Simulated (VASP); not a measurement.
# AgCl in VASP: single point with PBE

Aim: the single point of AgCl with PBE.

Program: VASP 6.6.1. These are calculated values, not measurements. Logs are shortened: lines on timing, memory, paths and dates and some standing lists are left out, and cuts for length are marked.

### 1 The cell of the first run

The cell holds a disordered packing, 10 atoms: a = 5.954 Å, b = 7.397 Å, c = 7.480 Å, α = 98.16°, β = 66.81°, γ = 113.47°.

### 2 Single point, PBE

INCAR

```
PREC = Accurate
ENCUT = 520
EDIFF = 1E-6
ISMEAR = 0
SIGMA = 0.1
LREAL = F
LASPH = T
NELM = 60
ALGO = Normal
ISIF = 2
LWAVE = F
LCHARG = F
GGA = PE
NBANDS = 56
ISYM = 0
```

KPOINTS

```
Automatic mesh
0
Gamma
  2 2 2
  0.5 0.5 0.5
```

POSCAR

```
AgCl
1.0
    5.6399597619     -1.3458511723      1.3545698993
   -1.2720280247      7.2743974616     -0.4288454942
    1.2379960521     -0.4290779929      7.3643202532
Ag Cl
5 5
Direct
    0.2337886295      0.9439304922      0.4235058068
    1.0345275606      0.3444574096      0.2229904901
    0.4354934093      0.5439812268      0.6203102304
    0.6349221081      0.1456215949      0.8247071804
   -0.1635178019      0.7450752567      0.0200213187
    0.4831329886      0.4455677830      0.9240288589
    0.8844821877      0.6452539965      0.3230355438
    0.6836303340      0.0442368556      0.1253771870
    0.0826578273      0.2442107028      0.5248326922
    0.2862627862      0.8453646962      0.7239849438
```

Potentials or basis: VASP PAW PBE potentials, release 64 (Ag, Cl).

Run with:

```sh
$ cat potpaw_PBE.64/Ag/POTCAR potpaw_PBE.64/Cl/POTCAR > POTCAR
$ mpirun -np 1 vasp_std > vasp.out
```

OUTCAR:

```text
PREC = Accurate
   ENCUT = 520
   EDIFF = 1E-6
   ISMEAR = 0
   LREAL = F
   LASPH = T
   NELM = 60
   ISIF = 2
   GGA = PE
   ISYM = 0

 ion  position               nearest neighbor table
   1  0.234  0.944  0.424-   7 2.62  10 2.62   8 2.62   9 2.63
   2  0.035  0.344  0.223-   8 2.62   6 2.62   9 2.62   7 2.63
   3  0.435  0.544  0.620-   7 2.62   9 2.62  10 2.63   6 2.63
   4  0.635  0.146  0.825-   8 2.62   9 2.62   6 2.63  10 2.63
   5  0.836  0.745  0.020-  10 2.62   6 2.62   8 2.63   7 2.63
   6  0.483  0.446  0.924-   2 2.62   5 2.62   4 2.63   3 2.63
   7  0.884  0.645  0.323-   3 2.62   1 2.62   2 2.63   5 2.63
   8  0.684  0.044  0.125-   4 2.62   2 2.62   1 2.62   5 2.63
   9  0.083  0.244  0.525-   3 2.62   4 2.62   2 2.62   1 2.63
  10  0.286  0.845  0.724-   5 2.62   1 2.62   4 2.63   3 2.63

IMPORTANT INFORMATION: All symmetrisations will be switched off!
NOSYMM: (Re-)initialisation of all symmetry stuff for point group C_1.

----------------------------------------------------------------------------------------

                                     Primitive cell

  volume of cell :     277.7481

  direct lattice vectors                    reciprocal lattice vectors
     5.639959762 -1.345851172  1.354569899     0.192213714  0.031815571 -0.030458814
    -1.272028025  7.274397462 -0.428845494     0.033591821  0.143502421  0.002714057
     1.237996052 -0.429077993  7.364320253    -0.033399038  0.002504502  0.141550404

  length of vectors
     5.954437094  7.397217192  7.479970250     0.197195542  0.147406654  0.145458877

  position of ions in fractional coordinates (direct lattice)
     0.233788629  0.943930492  0.423505807
     0.034527561  0.344457410  0.222990490
     0.435493409  0.543981227  0.620310230
     0.634922108  0.145621595  0.824707180
     0.836482198  0.745075257  0.020021319
     0.483132989  0.445567783  0.924028859
     0.884482188  0.645253997  0.323035544
     0.683630334  0.044236856  0.125377187
     0.082657827  0.244210703  0.524832692
     0.286262786  0.845364696  0.723984944

  ion indices of the primitive-cell ions
   primitive index   ion index
                 1           1
                 2           2
                 3           3
                 4           4
                 5           5
                 6           6
                 7           7
                 8           8
                 9           9
                10          10

----------------------------------------------------------------------------------------

 KPOINTS: Automatic mesh

Automatic generation of k-mesh.
 Grid dimensions read from file:
 generate k-points for:    2    2    2

 Generating k-lattice:

  Cartesian coordinates                     Fractional coordinates (reciprocal lattice)
     0.096106857  0.015907785 -0.015229407     0.500000000  0.000000000 -0.000000000
     0.016795911  0.071751211  0.001357029    -0.000000000  0.500000000  0.000000000
    -0.016699519  0.001252251  0.070775202     0.000000000 -0.000000000  0.500000000

  Length of vectors
     0.098597771  0.073703327  0.072729439

  Shift w.r.t. Gamma in fractional coordinates (k-lattice)
     0.500000000  0.500000000  0.500000000

 Subroutine IBZKPT returns following result:
 ===========================================

 Found      4 irreducible k-points:

 Following reciprocal coordinates:
            Coordinates               Weight
  0.250000  0.250000  0.250000      2.000000
 -0.250000  0.250000  0.250000      2.000000
  0.250000 -0.250000  0.250000      2.000000
 -0.250000 -0.250000  0.250000      2.000000
   k-points           NKPTS =      4   k-points in BZ     NKDIM =      4   number of bands    NBANDS=     56
   number of dos      NEDOS =    301   number of ions     NIONS =     10
   total plane-waves  NPLWV = 150528
   dimension x,y,z NGX =    48 NGY =   56 NGZ =   56
   dimension x,y,z NGXF=    96 NGYF=  112 NGZF=  112
   ions per type =               5   5
   NGX,Y,Z   is equivalent  to a cutoff of  13.40, 12.59, 12.45 a.u.
   NGXF,Y,Z  is equivalent  to a cutoff of  26.80, 25.17, 24.89 a.u.
 SYSTEM =  unknown system
   PREC   = accura    normal or accurate (medium, high low for compatibility)
   ISTART =      0    job   : 0-new  1-cont  2-samecut
   ICHARG =      2    charge: 1-file 2-atom 10-const
   ISPIN  =      1    spin polarized calculation?
   LNONCOLLINEAR =      F non collinear calculations
   LSORBIT =      F    spin-orbit coupling
   LASPH  =      T    aspherical Exc in radial PAW
   ENCUT  =  520.0 eV  38.22 Ry    6.18 a.u.  11.07 13.75 13.91*2*pi/ulx,y,z
   NELM   =     60;   NELMIN=  2; NELMDL= -5     # of ELM steps
   EDIFF  = 0.1E-05   stopping-criterion for ELM
   LREAL  =      F    real-space projection
   EDIFFG = 0.1E-04   stopping-criterion for IOM
   NSW    =      0    number of steps for IOM
   IBRION =     -1    ionic relax: 0-MD 1-quasi-New 2-CG
   NFREE  =      0    steps in history (QN), initial steepest desc. (CG)
   ISIF   =      2    stress and relaxation
   ISYM   =      0    0-nonsym 1-usesym 2-fastsym
   POTIM  = 0.5000    time-step for ionic-motion
   TEBEG  =    0.0;   TEEND  =   0.0 temperature during run
   PSTRESS=    0.0 pullay stress
   NELECT =      90.0000    total number of electrons
   NUPDOWN=      -1.0000    fix difference up-down
   EMIN   =  10.00;   EMAX   =-10.00  energy-range for DOS
   EFERMI =   0.00;   METHOD = LEGACY
   ISMEAR =     0;   SIGMA  =   0.10  broadening in eV -4-tet -1-fermi 0-gaus
   EFERMI_NEDOS =   21; number of points for ismear=-14 and -15
   IALGO  =     38    algorithm
   IMIX   =      4    mixing-type and parameters
     AMIX     =   0.40;   BMIX     =  1.00
     AMIX_MAG =   1.60;   BMIX_MAG =  1.00
  volume/ion in A,a.u.               =      27.77       187.43
  Fermi-wavevector in a.u.,A,eV,Ry     =   1.124446  2.124895 17.202923  1.264379
  Thomas-Fermi vector in A             =   2.261118
   LORBIT       =      0    0 simple, 1 ext, 2 COOP (PROOUT), +10 PAW based schemes
   GGA     = PE    functional components
   LHFCALC =     F    Hartree Fock is set to
   AEXX    =    0.0000 exact exchange contribution
   IVDW    =     0    specifies the selected vdW correction
   LEPSILON=     F    determine dielectric tensor
   LRPA    =     F    only Hartree local field effects (RPA)
 non-spin polarized calculation
 Gauss-broadening in eV      SIGMA  =   0.10
  energy-cutoff  :      520.00
  volume of cell :      277.75
 maximum number of plane-waves:      7488
 NGX is ok and might be reduce to    48

 number of electron      89.9999997 magnetization

 Free energy of the ion-electron system (eV)
  ---------------------------------------------------
  ext. energy  EPLUGINS =         0.00000000
  ---------------------------------------------------
  free energy    TOTEN  =       -27.26628017 eV

  energy without entropy =      -27.26628017  energy(sigma->0) =      -27.26628017

 E-fermi :   1.8224     XC(G=0):  -8.3765

 val. band max:        1.3128256215   @ k =   0.2500  -0.2500   0.2500
 cond. band min:       3.5425494060   @ k =   0.2500  -0.2500   0.2500
 fundamental gap:      2.2297237845
 Fermi energy:         1.8224039672

 k-point     1 :       0.2500    0.2500    0.2500
  band No.  band energies     occupation
      1     -13.1783      2.00000
      2     -13.1165      2.00000
      3     -13.0767      2.00000
      4     -13.0627      2.00000
      5     -13.0503      2.00000
      6      -2.6768      2.00000
[... 48 lines left out ...]
     55       8.3477      0.00000
     56       9.0608      0.00000

 k-point     2 :      -0.2500    0.2500    0.2500
  band No.  band energies     occupation
      1     -13.1777      2.00000
      2     -13.1237      2.00000
      3     -13.0674      2.00000
      4     -13.0626      2.00000
      5     -13.0533      2.00000
      6      -2.6715      2.00000
[... 48 lines left out ...]
     55       8.4414      0.00000
     56       8.9314      0.00000

 k-point     3 :       0.2500   -0.2500    0.2500
  band No.  band energies     occupation
      1     -13.2151      2.00000
      2     -13.0811      2.00000
      3     -13.0741      2.00000
      4     -13.0629      2.00000
      5     -13.0510      2.00000
      6      -2.6139      2.00000
[... 48 lines left out ...]
     55       8.7446      0.00000
     56       8.8857      0.00000

 k-point     4 :      -0.2500   -0.2500    0.2500
  band No.  band energies     occupation
      1     -13.1449      2.00000
      2     -13.1053      2.00000
      3     -13.0970      2.00000
      4     -13.0702      2.00000
      5     -13.0675      2.00000
      6      -2.7180      2.00000
[... 48 lines left out ...]
     55       8.1027      0.00000
     56       9.3957      0.00000

------------------------ aborting loop because EDIFF is reached ----------------------------------------

  FORCE on cell =-STRESS in cart. coord.  units (eV):
  Direction    XX          YY          ZZ          XY          YZ          ZX
  --------------------------------------------------------------------------------------
  -------------------------------------------------------------------------------------
  Total       -0.1092676     -0.1567069     -0.2209016     -0.0376495     -0.0847672      0.0459375
  in kB       -0.6303051     -0.9039568     -1.2742611     -0.2171797     -0.4889760      0.2649886
  external PRESSURE =      -0.9361744 kB  Pullay stress =       0.0000000 kB

 VOLUME and BASIS-vectors are now :
 -----------------------------------------------------------------------------
  energy-cutoff  :      520.00
  volume of cell :      277.75
      direct lattice vectors                 reciprocal lattice vectors
     5.639959762 -1.345851172  1.354569899     0.192213714  0.031815571 -0.030458814
    -1.272028025  7.274397462 -0.428845494     0.033591821  0.143502421  0.002714057
     1.237996052 -0.429077993  7.364320253    -0.033399038  0.002504502  0.141550404

 POSITION                                       TOTAL-FORCE (eV/Angst)
 -----------------------------------------------------------------------------------
      0.64215      6.37016      3.03072        -0.001644      0.001913      0.001834
      0.03264      2.36357      1.54122        -0.000039      0.003564      0.000711
      2.53215      3.10486      4.92479        -0.000724      0.002384      0.008393
      4.41668     -0.14907      6.87101        -0.004760      0.004978      0.002088
      3.79476      4.28560      0.96099        -0.003811     -0.002014      0.006750
      3.30202      2.19453      7.26820         0.005940     -0.008123     -0.003576
      4.56758      3.36485      3.30032         0.002107     -0.003843     -0.001867
      3.95459     -0.65206      1.83037        -0.000194      0.003518     -0.005970
      0.80528      1.44005      3.87227         0.005441     -0.000657     -0.003534
      1.43547      5.45361      5.35689        -0.002315     -0.001721     -0.004830
 -----------------------------------------------------------------------------------
    total drift:                                0.000744     -0.000669     -0.000905

  FREE ENERGIE OF THE ION-ELECTRON SYSTEM (eV)
  ---------------------------------------------------
  free  energy   TOTEN  =       -27.2662801686 eV

  energy  without entropy=      -27.2662801686  energy(sigma->0) =      -27.26628017
```

It took 39 s on 1 thread of Intel Xeon 6975P-C (Granite Rapids), shared host; peak memory 0.38 GiB.

What came out:

| Quantity | Value |
| --- | --- |
| Free energy | -27.2663 eV |
| Pressure | -0.1 GPa |
| Largest force | 0.011 eV/Å |
| Band gap on the k mesh | 2.23 eV |

Forces in eV/Å, atoms in the order of the input:
```
Ag  -0.002  0.002  0.002
Ag   0.000  0.004  0.001
Ag  -0.001  0.002  0.008
Ag  -0.005  0.005  0.002
Ag  -0.004 -0.002  0.007
Cl   0.006 -0.008 -0.004
Cl   0.002 -0.004 -0.002
Cl   0.000  0.004 -0.006
Cl   0.005 -0.001 -0.004
Cl  -0.002 -0.002 -0.005
```

Levels at points of the mesh, in eV from the valence-band top:
```tsv
k point	band 42	band 43	band 44	band 45	band 46	band 47	band 48	band 49
(0.25, 0.25, 0.25)	-0.59	-0.44	-0.17	-0.15	2.79	3.82	4.48	4.87
```

Caveat: the k points lie up to 0.62 Å⁻¹ apart.
